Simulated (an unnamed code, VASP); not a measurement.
# BaZrO3: VASP beside the unnamed code

The input INCAR:

```
SYSTEM = BaZrO3
PREC = Accurate
ENCUT = 1340
EDIFF = 1E-6
ISMEAR = 0
SIGMA = 0.02
LREAL = .FALSE.
LASPH = .TRUE.
NELM = 120
ALGO = Normal
ISIF = 2
LWAVE = .FALSE.
LCHARG = .TRUE.
GGA = PE
LELF = .TRUE.
LVHAR = .TRUE.
NBANDS = 28
GGA_COMPAT = .FALSE.
```

KPOINTS

```
Automatic mesh
0
G
  6 6 6
  0 0 0
```

File POSCAR:

```
BaZrO3
1.0
    4.0366052912      0.0000000000      0.0000000000
    0.0000000000      4.0366052912      0.0000000000
    0.0000000000      0.0000000000      4.3470194165
Ba Zr O
1 1 3
Direct
    0.0000000000      0.0000000000      0.0000000000
    0.5000000000      0.5000000000      0.5000000000
    0.5000000000      0.0000000000      0.5000000000
    0.5000000000      0.5000000000      0.0000000000
    0.0000000000      0.5000000000      0.5000000000
```

Input for the unnamed code:

```yaml
crystal:
  lattice:
    - [4.0366052912, 0.0, 0.0]
    - [0.0, 4.0366052912, 0.0]
    - [0.0, 0.0, 4.3470194165]
  atoms:
    - { symbol: Ba, position: [0.0, 0.0, 0.0] }
    - { symbol: Zr, position: [0.5, 0.5, 0.5] }
    - { symbol: O, position: [0.5, 0.0, 0.5] }
    - { symbol: O, position: [0.5, 0.5, 0.0] }
    - { symbol: O, position: [0.0, 0.5, 0.5] }
basis:
  ecutwfc: 420
kpoints:
  mp_grid: { grid: [6, 6, 6] }
  band_path: { path: [VBM, CBM], npoints: 2 }
hamiltonian:
  xc: pbe
scf:
  occupations: { method: gaussian, width: 0.02 }
output:
  forces: true
  stress: true
  eigenvalues: true
checkpoint:
  read: start.run
  write: ck
  compress: false
  write_wavefunctions: false
  write_every: 100000
```

Alike in both runs: task single point; functional PBE; k mesh 6 × 6 × 6; occupations gaussian, width 0.02 eV; no spin polarisation.

|  | VASP | unnamed code |
| --- | --- | --- |
| version | VASP 6.6.1 | unnamed code |
| potentials or method | VASP PAW PBE potentials, release 64 (Ba_sv, Zr_sv, O_h) | scalar-relativistic, plane waves, PAW |
| plane-wave cutoff (eV) | 1340 | 420 |
| valence electrons in the cell | 40 | 40 |

VASP gave:

| Property | Result |
| --- | --- |
| gap on the k mesh at the Fermi level (eV) | 3.10 |
| least direct gap on the mesh (eV) | 3.28 |
| pressure (GPa) | 13.7 |
| traceless stress, the component that is largest in VASP (GPa) | -12.88 |

Task: Estimate the unnamed code's values.

Result: gap on the k mesh at the Fermi level (eV): 3.14; least direct gap on the mesh (eV): 3.30; pressure (GPa): 12.7; traceless stress, the component that is largest in VASP (GPa): -12.64.

With one functional, cell and mesh, what is left measures potentials, basis and numerics.

Spin-orbit coupling is off throughout.

Time and hardware:

|  | VASP | unnamed code |
| --- | --- | --- |
| wall time | not given | 13 s |
| run on | 1 core | 1 thread |
| processor | AMD EPYC 9R14 (Zen 4) | Arm Neoverse V1 |
| launch command | `mpirun -np 1 vasp_std > vasp.out` | `dft run input.yaml --threads 1 --pin off --max-ram 2560MiB --backend cpu --events-out ev --progress --plain --runs-dir out` |

Each time is that of a single run on a host shared with other jobs, which can slow it. A time includes anything else that the run computed. The unnamed code was a development build. These times show the scale of the cost.
